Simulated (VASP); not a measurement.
# PaS (P6_3/mmc) in VASP: further runs

Runs on PaS. Level: PBEsol. Tasks: single point.

Program: VASP 6.6.1. These are calculated values, not measurements. Logs are shortened: lines on timing, memory, paths and dates and some standing lists are left out, and cuts for length are marked.

## Step 1: The cell of the first run

The structure is hexagonal, space group P6_3/mmc (No. 194). Conventional cell: a = 4.428 Å, b = 4.428 Å, c = 6.171 Å, α = 90.00°, β = 90.00°, γ = 120.00°. Within 4.1 Å of Pa (site symmetry -6m2) lie 6 S at 2.99 Å and 6 Pa at 4.01 Å. Within 3.9 Å of S (site symmetry -3m) lie 6 Pa at 2.99 Å and 2 S at 3.09 Å.

## Step 2: Single point, PBEsol, collinear spin

Input file INCAR:

```
PREC = Accurate ; ENCUT = 520
EDIFF = 1E-7 ; ISMEAR = 0
SIGMA = 0.05 ; LREAL = F
LASPH = T ; NELM = 150
ALGO = Normal ; ISIF = 2
LWAVE = F ; LCHARG = T
ISPIN = 2 ; MAGMOM = 2 2 0 0
LORBIT = 11 ; LMAXMIX = 6
GGA = PS ; LELF = T
LVHAR = T ; NBANDS = 31
```

Input file KPOINTS:

```
regular mesh
0
Gamma
  6 6 4
```

Input file POSCAR:

```
PaS
1.0
    4.4277839943      0.0000000000      0.0000000000
   -2.2138919971      3.8345734216      0.0000000000
    0.0000000000      0.0000000000      6.1712468824
Pa S
2 2
Direct
    0.3333333333      0.6666666667      0.2500000000
    0.6666666667      0.3333333333      0.7500000000
    0.0000000000      0.0000000000      0.0000000000
    0.0000000000      0.0000000000      0.5000000000
```

Potentials or basis: VASP PAW PBE potentials, release 64 (Pa, S).

Launch:

```
cat potpaw_PBE.64/Pa/POTCAR potpaw_PBE.64/S/POTCAR > POTCAR
mpirun -np 1 vasp_std > vasp.out
```

OUTCAR:

```text
PREC = Accurate
   ENCUT = 520
   EDIFF = 1E-7
   ISMEAR = 0
   LREAL = F
   LASPH = T
   NELM = 150
   ISIF = 2
   ISPIN = 2
   LORBIT = 11
   GGA = PS

 ion  position               nearest neighbor table
   1  0.333  0.667  0.250-   3 2.99   4 2.99   3 2.99   4 2.99   3 2.99   4 2.99
   2  0.667  0.333  0.750-   3 2.99   4 2.99   3 2.99   4 2.99   3 2.99   4 2.99
   3  0.000  0.000  0.000-   1 2.99   2 2.99   2 2.99   1 2.99   2 2.99   1 2.99
   4  0.000  0.000  0.500-   1 2.99   2 2.99   2 2.99   1 2.99   2 2.99   1 2.99

  LATTYP: Found a hexagonal cell.
 ALAT       =     4.4277839943
 C/A-ratio  =     1.3937551810

  Lattice vectors:

 A1 = (   4.4277839943,   0.0000000000,   0.0000000000)
 A2 = (  -2.2138919971,   3.8345734216,   0.0000000000)
 A3 = (   0.0000000000,   0.0000000000,   6.1712468824)

Analysis of symmetry for initial positions (statically):
=====================================================================
 Subroutine PRICEL returns:
 Original cell was already a primitive cell.

 Routine SETGRP: Setting up the symmetry group for a
 hexagonal supercell.

 Subroutine GETGRP returns: Found 24 space group operations
 (whereof 12 operations were pure point group operations)
 out of a pool of 24 trial point group operations.

The static configuration has the point symmetry D_3d.
 The point group associated with its full space group is D_6h.

Analysis of symmetry for dynamics (positions and initial velocities):
=====================================================================
 Subroutine PRICEL returns:
 Original cell was already a primitive cell.

 Routine SETGRP: Setting up the symmetry group for a
 hexagonal supercell.

 Subroutine GETGRP returns: Found 24 space group operations
 (whereof 12 operations were pure point group operations)
 out of a pool of 24 trial point group operations.

The dynamic configuration has the point symmetry D_3d.
 The point group associated with its full space group is D_6h.

Analysis of structural, dynamic, and magnetic symmetry:
=====================================================================
 Subroutine PRICEL returns:
 Original cell was already a primitive cell.

 Routine SETGRP: Setting up the symmetry group for a
 hexagonal supercell.

 Subroutine GETGRP returns: Found 24 space group operations
 (whereof 12 operations were pure point group operations)
 out of a pool of 24 trial point group operations.

[... 129 lines left out ...]
   IVDW    =     0    specifies the selected vdW correction
   LEPSILON=     F    determine dielectric tensor
   LRPA    =     F    only Hartree local field effects (RPA)
 spin polarized calculation
 Gauss-broadening in eV      SIGMA  =   0.05
  energy-cutoff  :      520.00
  volume of cell :      104.78
 maximum number of plane-waves:      2842
 NGX is ok and might be reduce to    36
   NGX = 17   NGY = 17   NGZ = 23

 number of electron      37.9999998 magnetization       2.9661327

 Free energy of the ion-electron system (eV)
  ---------------------------------------------------
  ext. energy  EPLUGINS =         0.00000000
  ---------------------------------------------------
  free energy    TOTEN  =       -33.00138600 eV

  energy without entropy =      -32.99025433  energy(sigma->0) =      -32.99582016

 E-fermi :   8.5437     XC(G=0): -10.5462

 val. band max:        8.5382249259   @ k =   0.3333   0.1667   0.2500
 cond. band min:       8.5542577749   @ k =   0.3333   0.1667   0.0000
 fundamental gap:      0.0160328490
 Fermi energy:         8.5436501494

 spin component 1

 k-point     1 :       0.0000    0.0000    0.0000
  band No.  band energies     occupation
      1     -34.2876      1.00000
      2     -34.2474      1.00000
      3     -11.2585      1.00000
      4     -10.6615      1.00000
      5     -10.6615      1.00000
      6     -10.5391      1.00000
[... 703 lines left out ...]
     30       9.3192      0.00000
     31       9.5350      0.00000
 Fermi energy:         8.5436501494

 spin component 2

 k-point     1 :       0.0000    0.0000    0.0000
  band No.  band energies     occupation
      1     -33.6613      1.00000
      2     -33.6211      1.00000
      3     -10.7345      1.00000
      4     -10.1286      1.00000
      5     -10.1286      1.00000
      6     -10.0148      1.00000
[... 703 lines left out ...]
     30       9.9535      0.00000
     31      10.0403      0.00000

------------------------ aborting loop because EDIFF is reached ----------------------------------------

  FORCE on cell =-STRESS in cart. coord.  units (eV):
  Direction    XX          YY          ZZ          XY          YZ          ZX
  --------------------------------------------------------------------------------------
  -------------------------------------------------------------------------------------
  Total      -14.8851893    -14.8851893     -5.4077327     -0.0000000     -0.0000000      0.0000000
  in kB     -227.6085326   -227.6085326    -82.6893156     -0.0000000     -0.0000000      0.0000000
  external PRESSURE =    -179.3021269 kB  Pullay stress =       0.0000000 kB

 VOLUME and BASIS-vectors are now :
 -----------------------------------------------------------------------------
  energy-cutoff  :      520.00
  volume of cell :      104.78
      direct lattice vectors                 reciprocal lattice vectors
     4.427783994  0.000000000  0.000000000     0.225846609  0.130392600  0.000000000
    -2.213891997  3.834573422  0.000000000     0.000000000  0.260785201  0.000000000
     0.000000000  0.000000000  6.171246882     0.000000000  0.000000000  0.162041808

 POSITION                                       TOTAL-FORCE (eV/Angst)
 -----------------------------------------------------------------------------------
     -0.00000      2.55638      1.54281         0.000000      0.000000      0.000000
      2.21389      1.27819      4.62844        -0.000000      0.000000      0.000000
      0.00000      0.00000      0.00000        -0.000000     -0.000000      0.000000
      0.00000      0.00000      3.08562        -0.000000     -0.000000      0.000000
 -----------------------------------------------------------------------------------
    total drift:                               -0.000000      0.000000     -0.000000

  FREE ENERGIE OF THE ION-ELECTRON SYSTEM (eV)
  ---------------------------------------------------
  free  energy   TOTEN  =       -33.0013859962 eV

  energy  without entropy=      -32.9902543254  energy(sigma->0) =      -32.99582016

 total charge

# of ion       s       p       d       f       tot
--------------------------------------------------
    1        2.107   5.834   0.941   1.470  10.351
    2        2.107   5.834   0.941   1.470  10.351
    3        1.321   2.333   0.000   0.000   3.655
    4        1.321   2.333   0.000   0.000   3.655
--------------------------------------------------
tot          6.856  16.335   1.881   2.939  28.012

 magnetization (x)

# of ion       s       p       d       f       tot
--------------------------------------------------
    1        0.018   0.020   0.152   0.987   1.178
    2        0.018   0.020   0.152   0.987   1.178
    3       -0.002  -0.032   0.000   0.000  -0.034
    4       -0.002  -0.032   0.000   0.000  -0.034
--------------------------------------------------
tot          0.033  -0.024   0.304   1.975   2.287
```

OSZICAR:

```text
N       E                     dE             d eps       ncg     rms          rms(c)
DAV:   1     0.399303169820E+03    0.39930E+03   -0.15433E+04  2604   0.122E+03
DAV:   2     0.299716150654E+02   -0.36933E+03   -0.35315E+03  2932   0.313E+02
DAV:   3    -0.262115584196E+02   -0.56183E+02   -0.52951E+02  3566   0.120E+02
DAV:   4    -0.327800574657E+02   -0.65685E+01   -0.63460E+01  4724   0.361E+01
DAV:   5    -0.330671494218E+02   -0.28709E+00   -0.28476E+00  4073   0.778E+00    0.336E+01
DAV:   6    -0.330559723785E+02    0.11177E-01   -0.26541E+00  4449   0.801E+00    0.215E+01
DAV:   7    -0.333229595599E+02   -0.26699E+00   -0.29507E+00  4127   0.813E+00    0.105E+01
DAV:   8    -0.330113781712E+02    0.31158E+00   -0.10330E+00  3997   0.564E+00    0.251E+00
DAV:   9    -0.330016355844E+02    0.97426E-02   -0.69657E-02  4690   0.134E+00    0.841E-01
DAV:  10    -0.330010952408E+02    0.54034E-03   -0.50431E-03  4534   0.337E-01    0.348E-01
DAV:  11    -0.330014209479E+02   -0.32571E-03   -0.61689E-04  4792   0.118E-01    0.220E-01
DAV:  12    -0.330013966211E+02    0.24327E-04   -0.64218E-04  4349   0.128E-01    0.731E-02
DAV:  13    -0.330013895590E+02    0.70621E-05   -0.55923E-05  4202   0.393E-02    0.335E-02
DAV:  14    -0.330013856979E+02    0.38611E-05   -0.14339E-05  4659   0.184E-02    0.130E-02
DAV:  15    -0.330013860175E+02   -0.31963E-06   -0.97288E-07  4218   0.531E-03    0.309E-03
DAV:  16    -0.330013859962E+02    0.21370E-07   -0.82787E-08  2374   0.189E-03
   1 F= -.33001386E+02 E0= -.32995820E+02  d E =-.111317E-01  mag=     2.9657
```

stdout:

```text
POSCAR found type information on POSCAR PaS
 POSCAR found :  2 types and       4 ions
 scaLAPACK will be used
 -----------------------------------------------------------------------------
|                                                                             |
|                                                                             |
|     You enforced a specific xc type in the INCAR file but a different       |
|     I HOPE YOU KNOW WHAT YOU ARE DOING!                                     |
|                                                                             |
 -----------------------------------------------------------------------------

 LDA part: xc-table for (Slater+PW92), standard interpolation
 POSCAR, INCAR and KPOINTS ok, starting setup
 FFT: planning ... GRIDC
 FFT: planning ... GRID_SOFT
 FFT: planning ... GRID
 WAVECAR not read
 entering main loop
```

It took 75 s on 1 thread of Intel Xeon 6975P-C (Granite Rapids), shared host; peak memory 0.35 GiB.

What came out:

* Free energy: -33.0014 eV
* Pressure: -17.9 GPa
* Net moment: 2.97 μB per cell
* Site moments: Pa +1.18; S -0.03 μB
* Valence electrons inside the program's atomic spheres: Pa 10.35; S 3.65

Caveat: the stress differs along the axes, from -23 to -8 GPa; the PAW data sets were made with another functional, which shifts forces and pressure a little; spin-orbit coupling is left out, which moves the levels of the heavy elements.

## Step 3: Single point, PBEsol, collinear spin (21.34 Å³/atom)

This run uses another cell than the first one, of 21.34 Å³/atom.

Input file INCAR:

```
PREC = Accurate
ENCUT = 520
EDIFF = 1E-6
ISMEAR = 0
SIGMA = 0.05
LREAL = False
LASPH = True
NELM = 150
ALGO = Normal
ISIF = 2
LWAVE = False
LCHARG = False
ISPIN = 2
MAGMOM = 0.05 0.05 0 0
LORBIT = 11
LMAXMIX = 6
GGA = PS
NBANDS = 31
```

Input file KPOINTS:

```
Automatic mesh
0
Gamma
  6 6 4
```

Input file POSCAR:

```
PaS
1.0
    3.7148905792      0.0000000000      0.0000000000
   -1.8574452896      3.2171896139      0.0000000000
    0.0000000000      0.0000000000      7.1408209145
Pa S
2 2
Direct
    0.3333333333      0.6666666667      0.2500000000
    0.6666666667      0.3333333333      0.7500000000
    0.0000000000      0.0000000000      0.0000000000
    0.0000000000      0.0000000000      0.5000000000
```

Potentials or basis: VASP PAW PBE potentials, release 64 (Pa, S).

Launch:

```
cat potpaw_PBE.64/Pa/POTCAR potpaw_PBE.64/S/POTCAR > POTCAR
mpirun -np 1 vasp_std > vasp.out
```

Run time: 50 s. Hardware: 1 thread of Intel Xeon 6975P-C (Granite Rapids), shared host; peak memory 0.28 GiB.

The run converged. Its results:

- Free energy: -35.4279 eV
- Pressure: -7.0 GPa
- Band gap on the k mesh: zero (filled and empty bands overlap)
- Net moment: 0.00 μB per cell
- Valence electrons inside the program's atomic spheres: Pa 10.68; S 3.72

Stress tensor (GPa, compression positive):
```
-6.85  0.00  0.00
 0.00 -6.85  0.00
 0.00  0.00 -7.39
```

Levels at points of the mesh, in eV from the Fermi level:
Spin up:
| k point | band 17 | band 18 | band 19 | band 20 | band 21 | band 22 |
| --- | --- | --- | --- | --- | --- | --- |
| (0.00, 0.00, 0.00) | -2.03 | -0.87 | -0.70 | -0.06 | -0.06 | 0.31 |
| (0.50, 0.00, 0.00) | -2.47 | -0.85 | 0.24 | 0.28 | 0.38 | 0.43 |
| (0.00, 0.00, 0.50) | -0.66 | -0.66 | -0.28 | -0.28 | 0.16 | 0.16 |
| (0.50, 0.00, 0.50) | -1.16 | -1.16 | 0.34 | 0.34 | 0.35 | 0.35 |
Spin down:
| k point | band 15 | band 16 | band 17 | band 18 | band 19 | band 20 | band 21 | band 22 | band 23 | band 24 |
| --- | --- | --- | --- | --- | --- | --- | --- | --- | --- | --- |
| (0.00, 0.00, 0.00) | -4.40 | -3.60 | -2.03 | -0.87 | -0.70 | -0.06 | -0.06 | 0.31 | 0.31 | 0.64 |
| (0.50, 0.00, 0.00) | -3.89 | -3.73 | -2.47 | -0.85 | 0.24 | 0.28 | 0.38 | 0.43 | 0.77 | 0.93 |
| (0.00, 0.00, 0.50) | -4.44 | -4.44 | -0.66 | -0.66 | -0.28 | -0.28 | 0.16 | 0.16 | 0.16 | 0.16 |
| (0.50, 0.00, 0.50) | -4.60 | -4.60 | -1.16 | -1.16 | 0.34 | 0.34 | 0.35 | 0.35 | 0.85 | 0.85 |

Caveat: the cell stands under tension; the PAW data sets were made with another functional, which shifts forces and pressure a little; spin-orbit coupling is left out, which moves the levels of the heavy elements.
